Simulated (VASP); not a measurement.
# GaN in VASP: a series of runs, part 2 of 2

VASP 6.6.1.

### Step 4. Single point, LDA (atoms displaced along several vibrational modes)

INCAR reads:

```
SYSTEM = GaN
PREC     = Accurate       ! precision mode
ENCUT    = 520            ! plane-wave cutoff, eV
EDIFF    = 1E-6           ! SCF threshold, eV
ISMEAR   = 0              ! smearing method
SIGMA    = 0.05           ! smearing width, eV
LREAL    = .FALSE.        ! projectors in reciprocal space
LASPH    = .TRUE.         ! aspherical terms in the spheres
NELM     = 100            ! most SCF steps
ALGO     = Normal         ! electronic algorithm
ISIF     = 2              ! what is computed and relaxed
LWAVE    = .FALSE.        ! write WAVECAR
LCHARG   = .FALSE.        ! write CHGCAR
NBANDS   = 46             ! bands
```

KPOINTS reads:

```
regular mesh
0
G
  8 6 6
  0 0 0
```

POSCAR reads:

```
GaN
1.0
   -3.1515767111      0.0000000000      0.0000000000
    0.0000000000      0.0000000000     -5.1382481593
    0.0000000000     -5.4586909876      0.0000000000
Ga N
4 4
Direct
    0.5000000000      0.0023948994      0.1731910553
    0.0000000000     -0.0027674393      0.6601438221
    0.0000000000      0.4972325607      0.3398561779
    0.5000000000      0.5023948994      0.8268089447
    0.5000000000      0.6275188034      0.1676152232
    0.0000000000      0.6299143813      0.6657276056
    0.0000000000      0.1299143813      0.3342723944
    0.5000000000      0.1275188034      0.8323847768
```

Potentials or basis: VASP PAW LDA potentials, release 64 (Ga_d, N).

Started as:

```bash
$ cat potpaw_LDA.64/Ga_d/POTCAR potpaw_LDA.64/N/POTCAR > POTCAR
$ mpirun -np 1 vasp_std > vasp.out
```

OUTCAR:

```text
SYSTEM = GaN
   PREC = Accurate
   ENCUT = 520
   EDIFF = 1E-6
   ISMEAR = 0
   LREAL = .FALSE.
   LASPH = .TRUE.
   NELM = 100
   ISIF = 2

 ion  position               nearest neighbor table
   1  0.500  0.002  0.173-   7 1.92   7 1.92   5 1.93   8 1.97
   2  0.000  0.997  0.660-   6 1.89   7 1.91   8 1.95   8 1.95
   3  0.000  0.497  0.340-   7 1.89   6 1.91   5 1.95   5 1.95
   4  0.500  0.502  0.827-   6 1.92   6 1.92   8 1.93   5 1.97
   5  0.500  0.628  0.168-   1 1.93   3 1.95   3 1.95   4 1.97
   6  0.000  0.630  0.666-   2 1.89   3 1.91   4 1.92   4 1.92
   7  0.000  0.130  0.334-   3 1.89   2 1.91   1 1.92   1 1.92
   8  0.500  0.128  0.832-   4 1.93   2 1.95   2 1.95   1 1.97

  LATTYP: Found a simple orthorhombic cell.
 ALAT       =     3.1515767111
 B/A-ratio  =     1.6303738193
 C/A-ratio  =     1.7320508076

  Lattice vectors:

 A1 = (  -3.1515767111,   0.0000000000,   0.0000000000)
 A2 = (   0.0000000000,   0.0000000000,  -5.1382481593)
 A3 = (   0.0000000000,  -5.4586909876,   0.0000000000)

Analysis of symmetry for initial positions (statically):
=====================================================================
 Subroutine PRICEL returns:
 Original cell was already a primitive cell.

 Routine SETGRP: Setting up the symmetry group for a
 simple orthorhombic supercell.

 Subroutine GETGRP returns: Found  4 space group operations
 (whereof  2 operations were pure point group operations)
 out of a pool of  8 trial point group operations.

The static configuration has the point symmetry C_1h.
 The point group associated with its full space group is C_2v.

Analysis of symmetry for dynamics (positions and initial velocities):
=====================================================================
 Subroutine PRICEL returns:
 Original cell was already a primitive cell.

 Routine SETGRP: Setting up the symmetry group for a
 simple orthorhombic supercell.

 Subroutine GETGRP returns: Found  4 space group operations
 (whereof  2 operations were pure point group operations)
 out of a pool of  8 trial point group operations.

The dynamic configuration has the point symmetry C_1h.
 The point group associated with its full space group is C_2v.

 Subroutine INISYM returns: Found  4 space group operations
 (whereof  2 operations are pure point group operations),
 and found     1 'primitive' translations

----------------------------------------------------------------------------------------

                                     Primitive cell

  volume of cell :      88.3958

  direct lattice vectors                    reciprocal lattice vectors
    -3.151576711  0.000000000  0.000000000    -0.317301494  0.000000000  0.000000000
     0.000000000  0.000000000 -5.138248159     0.000000000  0.000000000 -0.194618860
     0.000000000 -5.458690988  0.000000000     0.000000000 -0.183194103  0.000000000

  length of vectors
     3.151576711  5.138248159  5.458690988     0.317301494  0.194618860  0.183194103

  position of ions in fractional coordinates (direct lattice)
     0.500000000  0.002394899  0.173191055
     0.000000000  0.997232561  0.660143822
     0.000000000  0.497232561  0.339856178
     0.500000000  0.502394899  0.826808945
[... 47 lines left out ...]
  0.375000  0.000000  0.000000      2.000000
  0.500000  0.000000  0.000000      1.000000
  0.000000  0.166667  0.000000      2.000000
[... 16 lines left out ...]
  0.250000  0.000000  0.166667      4.000000
  0.375000  0.000000  0.166667      4.000000
 [... further k-points ...]
   k-points           NKPTS =     80   k-points in BZ     NKDIM =     80   number of bands    NBANDS=     46
   number of dos      NEDOS =    301   number of ions     NIONS =      8
   total plane-waves  NPLWV =  40320
   dimension x,y,z NGX =    24 NGY =   40 NGZ =   42
   dimension x,y,z NGXF=    48 NGYF=   80 NGZF=   84
   ions per type =               4   4
   NGX,Y,Z   is equivalent  to a cutoff of  12.66, 12.94, 12.79 a.u.
   NGXF,Y,Z  is equivalent  to a cutoff of  25.32, 25.88, 25.58 a.u.
 SYSTEM =  GaN
   PREC   = accura    normal or accurate (medium, high low for compatibility)
   ISTART =      0    job   : 0-new  1-cont  2-samecut
   ICHARG =      2    charge: 1-file 2-atom 10-const
   ISPIN  =      1    spin polarized calculation?
   LNONCOLLINEAR =      F non collinear calculations
   LSORBIT =      F    spin-orbit coupling
   LASPH  =      T    aspherical Exc in radial PAW
   ENCUT  =  520.0 eV  38.22 Ry    6.18 a.u.   5.86  9.55 10.15*2*pi/ulx,y,z
   NELM   =    100;   NELMIN=  2; NELMDL= -5     # of ELM steps
   EDIFF  = 0.1E-05   stopping-criterion for ELM
   LREAL  =      F    real-space projection
   EDIFFG = 0.1E-04   stopping-criterion for IOM
   NSW    =      0    number of steps for IOM
   IBRION =     -1    ionic relax: 0-MD 1-quasi-New 2-CG
   NFREE  =      0    steps in history (QN), initial steepest desc. (CG)
   ISIF   =      2    stress and relaxation
   ISYM   =      2    0-nonsym 1-usesym 2-fastsym
   POTIM  = 0.5000    time-step for ionic-motion
   TEBEG  =    0.0;   TEEND  =   0.0 temperature during run
   PSTRESS=    0.0 pullay stress
   NELECT =      72.0000    total number of electrons
   NUPDOWN=      -1.0000    fix difference up-down
   EMIN   =  10.00;   EMAX   =-10.00  energy-range for DOS
   EFERMI =   0.00;   METHOD = LEGACY
   ISMEAR =     0;   SIGMA  =   0.05  broadening in eV -4-tet -1-fermi 0-gaus
   EFERMI_NEDOS =   21; number of points for ismear=-14 and -15
   IALGO  =     38    algorithm
   IMIX   =      4    mixing-type and parameters
     AMIX     =   0.40;   BMIX     =  1.00
     AMIX_MAG =   1.60;   BMIX_MAG =  1.00
  volume/ion in A,a.u.               =      11.05        74.57
  Fermi-wavevector in a.u.,A,eV,Ry     =   1.528886  2.889176 31.803525  2.337493
  Thomas-Fermi vector in A             =   2.636583
   LORBIT       =      0    0 simple, 1 ext, 2 COOP (PROOUT), +10 PAW based schemes
   GGA     = CA    functional components
   LHFCALC =     F    Hartree Fock is set to
   AEXX    =    0.0000 exact exchange contribution
   IVDW    =     0    specifies the selected vdW correction
   LEPSILON=     F    determine dielectric tensor
   LRPA    =     F    only Hartree local field effects (RPA)
 non-spin polarized calculation
 Gauss-broadening in eV      SIGMA  =   0.05
  energy-cutoff  :      520.00
  volume of cell :       88.40
 maximum number of plane-waves:      2408
 NGX is ok and might be reduce to    24

 number of electron      71.9999989 magnetization

 Free energy of the ion-electron system (eV)
  ---------------------------------------------------
  ext. energy  EPLUGINS =         0.00000000
  ---------------------------------------------------
  free energy    TOTEN  =       -55.72410675 eV

  energy without entropy =      -55.72410675  energy(sigma->0) =      -55.72410675

 E-fermi :   5.7633     XC(G=0): -12.2998

 val. band max:        5.4882154610   @ k =   0.0000   0.0000   0.0000
 cond. band min:       7.5729852017   @ k =   0.0000   0.0000   0.0000
 fundamental gap:      2.0847697407
 Fermi energy:         5.7633142853

 k-point     1 :       0.0000    0.0000    0.0000
  band No.  band energies     occupation
      1     -10.7608      2.00000
      2      -9.9396      2.00000
      3      -9.5228      2.00000
      4      -9.5093      2.00000
      5      -8.1711      2.00000
      6      -8.1422      2.00000
[... 1165 lines left out ...]
     45      15.1492      0.00000
     46      15.3324      0.00000

 [... further k-points ...]

------------------------ aborting loop because EDIFF is reached ----------------------------------------

  FORCE on cell =-STRESS in cart. coord.  units (eV):
  Direction    XX          YY          ZZ          XY          YZ          ZX
  --------------------------------------------------------------------------------------
  -------------------------------------------------------------------------------------
  Total        0.1681606      0.1686909      2.1016398      0.0000000      0.0000000      0.0000000
  in kB        3.0479195      3.0575308     38.0923187      0.0000000      0.0000000      0.0000000
  external PRESSURE =      14.7325897 kB  Pullay stress =       0.0000000 kB

 VOLUME and BASIS-vectors are now :
 -----------------------------------------------------------------------------
  energy-cutoff  :      520.00
  volume of cell :       88.40
      direct lattice vectors                 reciprocal lattice vectors
    -3.151576711  0.000000000  0.000000000    -0.317301494  0.000000000  0.000000000
     0.000000000  0.000000000 -5.138248159     0.000000000  0.000000000 -0.194618860
     0.000000000 -5.458690988  0.000000000     0.000000000 -0.183194103  0.000000000

 POSITION                                       TOTAL-FORCE (eV/Angst)
 -----------------------------------------------------------------------------------
     -1.57579     -0.94540     -0.01231         0.000000      0.885779      0.022612
      0.00000     -3.60352     -5.12403         0.000000     -0.920881     -0.745111
      0.00000     -1.85517     -2.55490         0.000000      0.920881     -0.745111
     -1.57579     -4.51329     -2.58143         0.000000     -0.885779      0.022612
     -1.57579     -0.91496     -3.22435         0.000000     -0.007178      0.291258
      0.00000     -3.63400     -3.23666         0.000000     -0.051961      0.431242
      0.00000     -1.82469     -0.66753         0.000000      0.051961      0.431242
     -1.57579     -4.54373     -0.65522         0.000000      0.007178      0.291258
 -----------------------------------------------------------------------------------
    total drift:                               -0.000000      0.000005     -0.000645

  FREE ENERGIE OF THE ION-ELECTRON SYSTEM (eV)
  ---------------------------------------------------
  free  energy   TOTEN  =       -55.7241067458 eV

  energy  without entropy=      -55.7241067458  energy(sigma->0) =      -55.72410675
```

Run time: 4 min. Hardware: 1 thread of Intel Xeon Platinum 8259CL at 2.50GHz (Skylake/Cascade Lake), shared host; peak memory 0.33 GiB.

What came out:

- Free energy: -55.7241 eV
- Pressure: 1.5 GPa
- Largest force: 1.185 eV/Å
- Band gap on the k mesh: 2.08 eV

Forces on the atoms (eV/Å):
```
Ga   0.000  0.886  0.023
Ga   0.000 -0.921 -0.745
Ga   0.000  0.921 -0.745
Ga   0.000 -0.886  0.023
N    0.000 -0.007  0.291
N    0.000 -0.052  0.431
N    0.000  0.052  0.431
N    0.000  0.007  0.291
```

Levels at points of the mesh, in eV from the valence-band top:
| k point | band 34 | band 35 | band 36 | band 37 | band 38 | band 39 |
| --- | --- | --- | --- | --- | --- | --- |
| (0.00, 0.00, 0.00) | -0.16 | -0.01 | 0.00 | 2.08 | 4.38 | 4.98 |
| (0.50, 0.00, 0.00) | -2.18 | -2.13 | -1.99 | 5.24 | 5.66 | 6.68 |
| (0.00, 0.50, 0.00) | -0.58 | -0.56 | -0.56 | 4.24 | 4.24 | 4.43 |
| (0.50, 0.50, 0.00) | -1.97 | -1.69 | -1.69 | 5.69 | 5.69 | 5.94 |
| (0.00, 0.00, 0.50) | -0.82 | -0.57 | -0.41 | 4.27 | 4.48 | 5.95 |
| (0.50, 0.00, 0.50) | -2.39 | -1.08 | -0.96 | 4.78 | 5.16 | 5.46 |
| (0.00, 0.50, 0.50) | -1.61 | -1.14 | -1.14 | 5.08 | 5.08 | 5.37 |
| (0.50, 0.50, 0.50) | -2.04 | -1.88 | -1.88 | 4.13 | 4.13 | 4.49 |

Caveat: the cell differs from its parent crystal (atoms displaced along several vibrational modes); forces of over 1 eV/Å act on the atoms, so gaps and moduli don't describe the material at rest.

### Step 5. Single point, LDA (atoms displaced along a vibrational mode)

INCAR reads:

```
SYSTEM = GaN
  ALGO = Normal
  EDIFF = 1E-7
  ENCUT = 520
  GGA = CA
  ISIF = 2
  ISMEAR = 0
  LASPH = .True.
  LCHARG = .True.
  LELF = .True.
  LREAL = .False.
  LVHAR = .True.
  LWAVE = .False.
  NBANDS = 46
  NELM = 60
  PREC = Accurate
  SIGMA = 0.05
```

KPOINTS reads:

```
k-points
0
Gamma
  8 6 6
  0 0 0
```

POSCAR reads:

```
GaN
1.0
   -3.1515767111      0.0000000000      0.0000000000
    0.0000000000      0.0000000000     -5.1382481593
    0.0000000000     -5.4586909876      0.0000000000
Ga N
4 4
Direct
    0.5000000000      0.0033677314      0.1666643473
    0.0000000000      0.0033677314      0.6666643473
    0.0000000000      0.5033677314      0.3333356527
    0.5000000000      0.5033677314      0.8333356527
    0.5000000000      0.6110257495      0.1666524027
    0.0000000000      0.6110257495      0.6666524027
    0.0000000000      0.1110257495      0.3333475973
    0.5000000000      0.1110257495      0.8333475973
```

Potentials or basis: VASP PAW LDA potentials, release 64 (Ga_d, N).

Started as:

```bash
$ cat potpaw_LDA.64/Ga_d/POTCAR potpaw_LDA.64/N/POTCAR > POTCAR
$ mpirun -np 1 vasp_std > vasp.out
```

OUTCAR:

```text
SYSTEM = GaN
   EDIFF = 1E-7
   ENCUT = 520
   GGA = CA
   ISIF = 2
   ISMEAR = 0
   LASPH = .True.
   LREAL = .False.
   NELM = 60
   PREC = Accurate

 ion  position               nearest neighbor table
   1  0.500  0.003  0.167-   8 1.90   7 1.90   7 1.90   5 2.02
   2  0.000  0.003  0.667-   7 1.90   8 1.90   8 1.90   6 2.02
   3  0.000  0.503  0.333-   6 1.90   5 1.90   5 1.90   7 2.02
   4  0.500  0.503  0.833-   5 1.90   6 1.90   6 1.90   8 2.02
   5  0.500  0.611  0.167-   4 1.90   3 1.90   3 1.90   1 2.02
   6  0.000  0.611  0.667-   3 1.90   4 1.90   4 1.90   2 2.02
   7  0.000  0.111  0.333-   2 1.90   1 1.90   1 1.90   3 2.02
[... 1407 lines left out ...]
  Total        2.5910770      2.5946339     -2.0366812      0.0000000      0.0000000      0.0000000
  in kB       46.9633890     47.0278577    -36.9149398      0.0000000      0.0000000      0.0000000
  external PRESSURE =      19.0254356 kB  Pullay stress =       0.0000000 kB

 VOLUME and BASIS-vectors are now :
 -----------------------------------------------------------------------------
  energy-cutoff  :      520.00
  volume of cell :       88.40
      direct lattice vectors                 reciprocal lattice vectors
    -3.151576711  0.000000000  0.000000000    -0.317301494  0.000000000  0.000000000
     0.000000000  0.000000000 -5.138248159     0.000000000  0.000000000 -0.194618860
     0.000000000 -5.458690988  0.000000000     0.000000000 -0.183194103  0.000000000

 POSITION                                       TOTAL-FORCE (eV/Angst)
 -----------------------------------------------------------------------------------
     -1.57579     -0.90977     -0.01730         0.000000     -0.001243      0.825492
      0.00000     -3.63911     -0.01730        -0.000000     -0.001243      0.825492
      0.00000     -1.81958     -2.58643        -0.000000      0.001243      0.825492
     -1.57579     -4.54892     -2.58643         0.000000      0.001243      0.825492
     -1.57579     -0.90970     -3.13960        -0.000000     -0.001670     -0.825492
      0.00000     -3.63905     -3.13960         0.000000     -0.001670     -0.825492
      0.00000     -1.81964     -0.57048        -0.000000      0.001670     -0.825492
     -1.57579     -4.54899     -0.57048         0.000000      0.001670     -0.825492
 -----------------------------------------------------------------------------------
    total drift:                               -0.000000      0.000003      0.000663

  FREE ENERGIE OF THE ION-ELECTRON SYSTEM (eV)
  ---------------------------------------------------
  free  energy   TOTEN  =       -55.6726081503 eV

  energy  without entropy=      -55.6726081503  energy(sigma->0) =      -55.67260815
```

stdout:

```text
POSCAR found type information on POSCAR GaN
 POSCAR found :  2 types and       8 ions
 scaLAPACK will be used
 LDA part: xc-table for (Slater(with rela. corr.)+CA(PZ))
 , standard interpolation
 POSCAR, INCAR and KPOINTS ok, starting setup
 FFT: planning ... GRIDC
 FFT: planning ... GRID_SOFT
 FFT: planning ... GRID
 WAVECAR not read
 entering main loop
```

It took 4.2 min on 1 thread of Intel Xeon Platinum 8259CL at 2.50GHz (Skylake/Cascade Lake), shared host; peak memory 0.33 GiB.

What came out:

```yaml
Free_energy: -55.6726 eV
Pressure: 1.9 GPa
Largest_force: 0.825 eV/Å
Band_gap_on_the_k_mesh: 2.07 eV
```

Forces in eV/Å, atoms in the order of the input:
```
Ga   0.000 -0.001  0.825
Ga   0.000 -0.001  0.825
Ga   0.000  0.001  0.825
Ga   0.000  0.001  0.825
N    0.000 -0.002 -0.825
N    0.000 -0.002 -0.825
N    0.000  0.002 -0.825
N    0.000  0.002 -0.825
```

Stress tensor (GPa, compression positive):
```
 4.70  0.00  0.00
 0.00  4.70  0.00
 0.00  0.00 -3.69
```

Levels at points of the mesh, in eV from the valence-band top:
| k point | band 33 | band 34 | band 35 | band 36 | band 37 | band 38 | band 39 | band 40 |
| --- | --- | --- | --- | --- | --- | --- | --- | --- |
| (0.00, 0.00, 0.00) | -1.19 | -0.19 | -0.18 | 0.00 | 2.07 | 4.15 | 4.85 | 5.59 |
| (0.50, 0.00, 0.00) | -2.55 | -2.55 | -1.88 | -1.88 | 5.83 | 5.83 | 6.70 | 6.70 |
| (0.00, 0.50, 0.00) | -0.70 | -0.70 | -0.69 | -0.69 | 4.31 | 4.31 | 4.35 | 4.35 |
| (0.50, 0.50, 0.00) | -1.68 | -1.68 | -1.68 | -1.68 | 5.76 | 5.76 | 5.76 | 5.76 |
| (0.00, 0.00, 0.50) | -0.79 | -0.79 | -0.65 | -0.65 | 4.32 | 4.32 | 5.81 | 5.81 |
| (0.50, 0.00, 0.50) | -2.18 | -2.18 | -1.37 | -1.37 | 4.85 | 4.85 | 5.59 | 5.59 |
| (0.00, 0.50, 0.50) | -1.55 | -1.55 | -1.55 | -1.55 | 5.24 | 5.24 | 5.24 | 5.24 |
| (0.50, 0.50, 0.50) | -1.91 | -1.91 | -1.91 | -1.91 | 4.35 | 4.35 | 4.35 | 4.35 |

Caveat: the cell differs from its parent crystal (atoms displaced along a vibrational mode); the stress differs along the axes, from -4 to 5 GPa.

### Step 6. The runs side by side

```csv
cell,gap on the mesh (eV),pressure (GPa),largest force (eV/Å)
"as given, atomic positions A",2.10,1.6,0.89
"as given, atomic positions B",2.14,1.6,1.15
"as given, atomic positions C",2.08,1.5,1.18
"as given, atomic positions D",2.07,1.9,0.83
```

Alike in all rows: task single point; level LDA; potentials or basis VASP PAW LDA potentials, release 64 (Ga_d, N); no spin polarisation; k mesh 8 × 6 × 6; cutoff (eV) 520; smearing gaussian 0.05 eV.

Caveats: forces of over 1 eV/Å act on the atoms, so gaps and moduli don't describe the material at rest (at least some runs); the stress differs along the axes, from -2 to 4 GPa (at least some runs); the stress differs along the axes, from -4 to 5 GPa (at least some runs).

Total energies depend on the potentials used, so only differences within one code and one set of settings carry meaning.
